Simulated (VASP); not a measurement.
# Mg2Ga2O3 (P4/mmm) in VASP: single point with PBE

Aim: the single point of Mg2Ga2O3 with PBE.

Everything below comes from runs of VASP 6.6.1. Logs are shortened: lines on timing, memory, paths and dates and some standing lists are left out, and cuts for length are marked.

### Step 1. The cell of the first run

The structure is tetragonal, space group P4/mmm (No. 123). The conventional cell has a = 3.830 Å, b = 3.830 Å, c = 6.900 Å, α = 90.00°, β = 90.00°, γ = 90.00°. Mg (site symmetry mmm) has 2 O at 1.91 Å within 2.5 Å. Ga (site symmetry 4mm) has 4 O at 2.24 Å and 1 Ga at 2.31 Å and 4 Mg at 2.99 Å within 3.0 Å. Within 3.0 Å of O (site symmetry mmm) lie 4 Ga at 2.24 Å and 4 O at 2.71 Å. Within 2.5 Å of O (site symmetry 4/mmm) lie 4 Mg at 1.91 Å.

The cell was generated, and may not be a known phase.

### Step 2. Single point, PBE

Contents of INCAR:

```
SYSTEM = Mg2Ga2O3
ALGO = Normal ; EDIFF = 1E-6
ENCUT = 600 ; GGA = PE
GGA_COMPAT = .FALSE. ; ISIF = 2
ISMEAR = 0 ; LASPH = .TRUE.
LCHARG = .TRUE. ; LELF = .TRUE.
LREAL = .FALSE. ; LVHAR = .TRUE.
LWAVE = .FALSE. ; NBANDS = 33
NELM = 120 ; PREC = Accurate
SIGMA = 0.15
```

Contents of KPOINTS:

```
k-points
0
G
  3 3 3
  0 0 0
```

Contents of POSCAR:

```
Mg2Ga2O3
1.0
    3.8298900132      0.0000000000      0.0000000000
    0.0000000000      3.8298900132      0.0000000000
    0.0000000000      0.0000000000      6.8996334138
Mg Ga O
2 2 3
Direct
    0.0000000000      0.5000000000      0.5000000000
    0.5000000000      0.0000000000      0.5000000000
    0.5000000000      0.5000000000      0.1672557544
    0.5000000000      0.5000000000      0.8327442456
    0.0000000000      0.5000000000      0.0000000000
    0.5000000000      0.0000000000      0.0000000000
    0.0000000000      0.0000000000      0.5000000000
```

Potentials or basis: VASP PAW PBE potentials, release 64 (Mg, Ga_d, O).

Run with:

```sh
$ cat potpaw_PBE.64/Mg/POTCAR potpaw_PBE.64/Ga_d/POTCAR potpaw_PBE.64/O/POTCAR > POTCAR
$ mpirun -np 1 vasp_std > vasp.out
```

OUTCAR:

```text
SYSTEM = Mg2Ga2O3
   EDIFF = 1E-6
   ENCUT = 600
   GGA = PE
   ISIF = 2
   ISMEAR = 0
   LASPH = .TRUE.
   LREAL = .FALSE.
   NELM = 120
   PREC = Accurate

 ion  position               nearest neighbor table
   1  0.000  0.500  0.500-   7 1.91   7 1.91   2 2.71   2 2.71   2 2.71   2 2.71   4 2.99   3 2.99
                             4 2.99   3 2.99
   2  0.500  0.000  0.500-   7 1.91   7 1.91   1 2.71   1 2.71   1 2.71   1 2.71   4 2.99   3 2.99
                             4 2.99   3 2.99
   3  0.500  0.500  0.167-   5 2.24   6 2.24   6 2.24   5 2.24   4 2.31   2 2.99   2 2.99   1 2.99
                             1 2.99
   4  0.500  0.500  0.833-   5 2.24   6 2.24   6 2.24   5 2.24   3 2.31   2 2.99   2 2.99   1 2.99
                             1 2.99
   5  0.000  0.500  0.000-   3 2.24   4 2.24   3 2.24   4 2.24
   6  0.500  0.000  0.000-   3 2.24   4 2.24   3 2.24   4 2.24
   7  0.000  0.000  0.500-   1 1.91   2 1.91   1 1.91   2 1.91

  LATTYP: Found a simple tetragonal cell.
 ALAT       =     3.8298900132
 C/A-ratio  =     1.8015225999

  Lattice vectors:

 A1 = (   3.8298900132,   0.0000000000,   0.0000000000)
 A2 = (   0.0000000000,   3.8298900132,   0.0000000000)
 A3 = (   0.0000000000,   0.0000000000,   6.8996334138)

Analysis of symmetry for initial positions (statically):
=====================================================================
 Subroutine PRICEL returns:
 Original cell was already a primitive cell.

 Routine SETGRP: Setting up the symmetry group for a
 simple tetragonal supercell.

 Subroutine GETGRP returns: Found 16 space group operations
 (whereof 16 operations were pure point group operations)
 out of a pool of 16 trial point group operations.

The static configuration has the point symmetry D_4h.

Analysis of symmetry for dynamics (positions and initial velocities):
=====================================================================
 Subroutine PRICEL returns:
 Original cell was already a primitive cell.

 Routine SETGRP: Setting up the symmetry group for a
 simple tetragonal supercell.

 Subroutine GETGRP returns: Found 16 space group operations
 (whereof 16 operations were pure point group operations)
 out of a pool of 16 trial point group operations.

The dynamic configuration has the point symmetry D_4h.

 Subroutine INISYM returns: Found 16 space group operations
 (whereof 16 operations are pure point group operations),
 and found     1 'primitive' translations

----------------------------------------------------------------------------------------

                                     Primitive cell

  volume of cell :     101.2042

  direct lattice vectors                    reciprocal lattice vectors
     3.829890013  0.000000000  0.000000000     0.261104104  0.000000000  0.000000000
     0.000000000  3.829890013  0.000000000     0.000000000  0.261104104  0.000000000
     0.000000000  0.000000000  6.899633414     0.000000000  0.000000000  0.144935236

  length of vectors
     3.829890013  3.829890013  6.899633414     0.261104104  0.261104104  0.144935236

  position of ions in fractional coordinates (direct lattice)
     0.000000000  0.500000000  0.500000000
     0.500000000  0.000000000  0.500000000
     0.500000000  0.500000000  0.167255754
     0.500000000  0.500000000  0.832744246
     0.000000000  0.500000000  0.000000000
     0.500000000  0.000000000  0.000000000
     0.000000000  0.000000000  0.500000000

  ion indices of the primitive-cell ions
   primitive index   ion index
                 1           1
                 2           2
                 3           3
                 4           4
                 5           5
                 6           6
                 7           7

----------------------------------------------------------------------------------------

 KPOINTS: k-points

Automatic generation of k-mesh.
 Grid dimensions read from file:
 generate k-points for:    3    3    3

 Generating k-lattice:

  Cartesian coordinates                     Fractional coordinates (reciprocal lattice)
     0.087034701  0.000000000  0.000000000     0.333333333  0.000000000  0.000000000
     0.000000000  0.087034701  0.000000000     0.000000000  0.333333333  0.000000000
     0.000000000  0.000000000  0.048311745     0.000000000  0.000000000  0.333333333

  Length of vectors
     0.087034701  0.087034701  0.048311745

  Shift w.r.t. Gamma in fractional coordinates (k-lattice)
     0.000000000  0.000000000  0.000000000

 Subroutine IBZKPT returns following result:
 ===========================================

 Found      6 irreducible k-points:

 Following reciprocal coordinates:
            Coordinates               Weight
  0.000000  0.000000  0.000000      1.000000
  0.333333  0.000000  0.000000      4.000000
  0.333333  0.333333  0.000000      4.000000
  0.000000  0.000000  0.333333      2.000000
  0.333333  0.000000  0.333333      8.000000
  0.333333  0.333333  0.333333      8.000000
   k-points           NKPTS =      6   k-points in BZ     NKDIM =      6   number of bands    NBANDS=     33
   number of dos      NEDOS =    301   number of ions     NIONS =      7
   total plane-waves  NPLWV =  57344
   dimension x,y,z NGX =    32 NGY =   32 NGZ =   56
   dimension x,y,z NGXF=    64 NGYF=   64 NGZF=  112
   ions per type =               2   2   3
   NGX,Y,Z   is equivalent  to a cutoff of  13.89, 13.89, 13.49 a.u.
   NGXF,Y,Z  is equivalent  to a cutoff of  27.78, 27.78, 26.99 a.u.
 SYSTEM =  Mg2Ga2O3
   PREC   = accura    normal or accurate (medium, high low for compatibility)
   ISTART =      0    job   : 0-new  1-cont  2-samecut
   ICHARG =      2    charge: 1-file 2-atom 10-const
   ISPIN  =      1    spin polarized calculation?
   LNONCOLLINEAR =      F non collinear calculations
   LSORBIT =      F    spin-orbit coupling
   LASPH  =      T    aspherical Exc in radial PAW
   ENCUT  =  600.0 eV  44.10 Ry    6.64 a.u.   7.65  7.65 13.78*2*pi/ulx,y,z
   NELM   =    120;   NELMIN=  2; NELMDL= -5     # of ELM steps
   EDIFF  = 0.1E-05   stopping-criterion for ELM
   LREAL  =      F    real-space projection
   EDIFFG = 0.1E-04   stopping-criterion for IOM
   NSW    =      0    number of steps for IOM
   IBRION =     -1    ionic relax: 0-MD 1-quasi-New 2-CG
   NFREE  =      0    steps in history (QN), initial steepest desc. (CG)
   ISIF   =      2    stress and relaxation
   ISYM   =      2    0-nonsym 1-usesym 2-fastsym
   POTIM  = 0.5000    time-step for ionic-motion
   TEBEG  =    0.0;   TEEND  =   0.0 temperature during run
   PSTRESS=    0.0 pullay stress
   NELECT =      48.0000    total number of electrons
   NUPDOWN=      -1.0000    fix difference up-down
   EMIN   =  10.00;   EMAX   =-10.00  energy-range for DOS
   EFERMI =   0.00;   METHOD = LEGACY
   ISMEAR =     0;   SIGMA  =   0.15  broadening in eV -4-tet -1-fermi 0-gaus
   EFERMI_NEDOS =   21; number of points for ismear=-14 and -15
   IALGO  =     38    algorithm
   IMIX   =      4    mixing-type and parameters
     AMIX     =   0.40;   BMIX     =  1.00
     AMIX_MAG =   1.60;   BMIX_MAG =  1.00
  volume/ion in A,a.u.               =      14.46        97.57
  Fermi-wavevector in a.u.,A,eV,Ry     =   1.276701  2.412614 22.177010  1.629964
  Thomas-Fermi vector in A             =   2.409342
   LORBIT       =      0    0 simple, 1 ext, 2 COOP (PROOUT), +10 PAW based schemes
   GGA     = PE    functional components
   LHFCALC =     F    Hartree Fock is set to
   AEXX    =    0.0000 exact exchange contribution
   IVDW    =     0    specifies the selected vdW correction
   LEPSILON=     F    determine dielectric tensor
   LRPA    =     F    only Hartree local field effects (RPA)
 non-spin polarized calculation
 Gauss-broadening in eV      SIGMA  =   0.15
  energy-cutoff  :      600.00
  volume of cell :      101.20
 maximum number of plane-waves:      3395
 NGX is ok and might be reduce to    30

 number of electron      48.0000016 magnetization

 Free energy of the ion-electron system (eV)
  ---------------------------------------------------
  ext. energy  EPLUGINS =         0.00000000
  ---------------------------------------------------
  free energy    TOTEN  =       -30.05683172 eV

  energy without entropy =      -30.04082610  energy(sigma->0) =      -30.04882891

 E-fermi :   3.9242     XC(G=0):  -9.9219

 val. band max:        3.7828415529   @ k =   0.3333   0.3333   0.0000
 cond. band min:       4.1288615187   @ k =   0.0000   0.0000   0.3333
 fundamental gap:      0.3460199658
 Fermi energy:         3.9242439766

 k-point     1 :       0.0000    0.0000    0.0000
  band No.  band energies     occupation
      1     -16.1034      2.00000
      2     -14.1888      2.00000
      3     -12.8671      2.00000
      4     -11.5003      2.00000
      5     -11.3101      2.00000
      6     -11.3101      2.00000
[... 25 lines left out ...]
     32      11.5997      0.00000
     33      11.6718      0.00000

 k-point     2 :       0.3333    0.0000    0.0000
  band No.  band energies     occupation
      1     -15.9834      2.00000
      2     -13.8308      2.00000
      3     -13.1608      2.00000
      4     -11.5052      2.00000
      5     -11.3069      2.00000
      6     -11.1188      2.00000
[... 25 lines left out ...]
     32      11.1506      0.00000
     33      11.4989      0.00000

 k-point     3 :       0.3333    0.3333    0.0000
  band No.  band energies     occupation
      1     -15.8698      2.00000
      2     -13.6050      2.00000
      3     -13.2703      2.00000
      4     -11.5102      2.00000
      5     -11.1767      2.00000
      6     -11.0608      2.00000
[... 25 lines left out ...]
     32      10.9942      0.00000
     33      11.4462      0.00000

 k-point     4 :       0.0000    0.0000    0.3333
  band No.  band energies     occupation
      1     -16.1020      2.00000
      2     -14.1913      2.00000
      3     -12.8669      2.00000
      4     -11.4960      2.00000
      5     -11.3093      2.00000
      6     -11.3093      2.00000
[... 25 lines left out ...]
     32      10.7905      0.00000
     33      11.3725      0.00000

 k-point     5 :       0.3333    0.0000    0.3333
  band No.  band energies     occupation
      1     -15.9829      2.00000
      2     -13.8312      2.00000
      3     -13.1606      2.00000
      4     -11.5007      2.00000
      5     -11.3062      2.00000
      6     -11.1189      2.00000
[... 25 lines left out ...]
     32      11.6623      0.00000
     33      12.2994      0.00000

 k-point     6 :       0.3333    0.3333    0.3333
  band No.  band energies     occupation
      1     -15.8696      2.00000
      2     -13.6051      2.00000
      3     -13.2702      2.00000
      4     -11.5056      2.00000
      5     -11.1753      2.00000
      6     -11.0615      2.00000
[... 25 lines left out ...]
     32      11.8911      0.00000
     33      12.0767      0.00000

------------------------ aborting loop because EDIFF is reached ----------------------------------------

  FORCE on cell =-STRESS in cart. coord.  units (eV):
  Direction    XX          YY          ZZ          XY          YZ          ZX
  --------------------------------------------------------------------------------------
  -------------------------------------------------------------------------------------
  Total        0.0766232      0.0766232      0.2221643      0.0000000     -0.0000000     -0.0000000
  in kB        1.2130319      1.2130319      3.5171125      0.0000000     -0.0000000     -0.0000000
  external PRESSURE =       1.9810588 kB  Pullay stress =       0.0000000 kB

 VOLUME and BASIS-vectors are now :
 -----------------------------------------------------------------------------
  energy-cutoff  :      600.00
  volume of cell :      101.20
      direct lattice vectors                 reciprocal lattice vectors
     3.829890013  0.000000000  0.000000000     0.261104104  0.000000000  0.000000000
     0.000000000  3.829890013  0.000000000     0.000000000  0.261104104  0.000000000
     0.000000000  0.000000000  6.899633414     0.000000000  0.000000000  0.144935236

 POSITION                                       TOTAL-FORCE (eV/Angst)
 -----------------------------------------------------------------------------------
      0.00000      1.91495      3.44982         0.000000     -0.000000      0.000000
      1.91495      0.00000      3.44982         0.000000     -0.000000      0.000000
      1.91495      1.91495      1.15400         0.000000      0.000000      0.108782
      1.91495      1.91495      5.74563        -0.000000      0.000000     -0.108782
      0.00000      1.91495      0.00000         0.000000     -0.000000      0.000000
      1.91495      0.00000      0.00000         0.000000     -0.000000      0.000000
      0.00000      0.00000      3.44982         0.000000     -0.000000      0.000000
 -----------------------------------------------------------------------------------
    total drift:                                0.000000     -0.000000      0.000000

  FREE ENERGIE OF THE ION-ELECTRON SYSTEM (eV)
  ---------------------------------------------------
  free  energy   TOTEN  =       -30.0568317205 eV

  energy  without entropy=      -30.0408261025  energy(sigma->0) =      -30.04882891
```

It took 34 s on 1 thread of Intel Xeon 8481C, shared host; peak memory 0.24 GiB.

Results:

- Free energy: -30.0568 eV
- Pressure: 0.2 GPa
- Largest force: 0.109 eV/Å
- Band gap on the k mesh: zero (bands 24 and 25 overlap by 0.31 eV)

Forces on the atoms (eV/Å):
```
Mg   0.000  0.000  0.000
Mg   0.000  0.000  0.000
Ga   0.000  0.000  0.109
Ga   0.000  0.000 -0.109
O    0.000  0.000  0.000
O    0.000  0.000  0.000
O    0.000  0.000  0.000
```

Caveat: the k points lie up to 0.55 Å⁻¹ apart.

The gap in the log of VASP goes by the Fermi energy; the results here count the filled bands.